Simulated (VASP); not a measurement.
Here is a VASP 6.6.1 calculation.

INCAR

```
PREC = Accurate
ENCUT = 600
EDIFF = 1E-6
ISMEAR = 0
SIGMA = 0.2
LREAL = False
LASPH = True
NELM = 120
ALGO = Normal
ISIF = 2
LWAVE = False
LCHARG = False
GGA = PE
NBANDS = 28
GGA_COMPAT = False
```

KPOINTS

```
Automatic mesh
0
Gamma
  3 3 3
```

Contents of POSCAR:

```
Be3S5
1.0
    3.3478404211      1.9328765683      3.9858224173
   -3.3478404211      1.9328765683      3.9858224173
    0.0000000000     -3.8657531366      3.9858224173
Be S
3 5
Direct
    0.0627293972      0.0627293972      0.0627293972
    0.3274815088      0.3274815088      0.3274815088
    0.8862456638      0.8862456638      0.8862456638
    0.1439313116      0.6712055850      0.1439313116
    0.1439313116      0.1439313116      0.6712055850
    0.6712055850      0.1439313116      0.1439313116
    0.5573395832      0.5573395832      0.5573395832
    0.7178424188      0.7178424188      0.7178424188
```

Potentials or basis: VASP PAW PBE potentials, release 64 (Be, S).

Command:

```console
$ cat potpaw_PBE.64/Be/POTCAR potpaw_PBE.64/S/POTCAR > POTCAR
$ mpirun -np 1 vasp_std > vasp.out
```

Predict the band gap on the k mesh.

zero (bands 18 and 19 overlap by 0.13 eV).

What does it give for the pressure?

0.1 GPa.

Estimate the largest force.

0.219 eV/Å.

Stress tensor (GPa, compression positive):
```
 0.27  0.00  0.00
 0.00  0.27  0.00
 0.00  0.00 -0.29
```

Caveat: the k points lie up to 0.40 Å⁻¹ apart; semilocal functionals underestimate gaps, and a narrow one can read as zero.

Time and hardware: the PBE single point behind this (8 atoms in its input) needed 38 s of wall time on one MPI rank of Intel Xeon 8481C. The host was shared, so the time is rough.
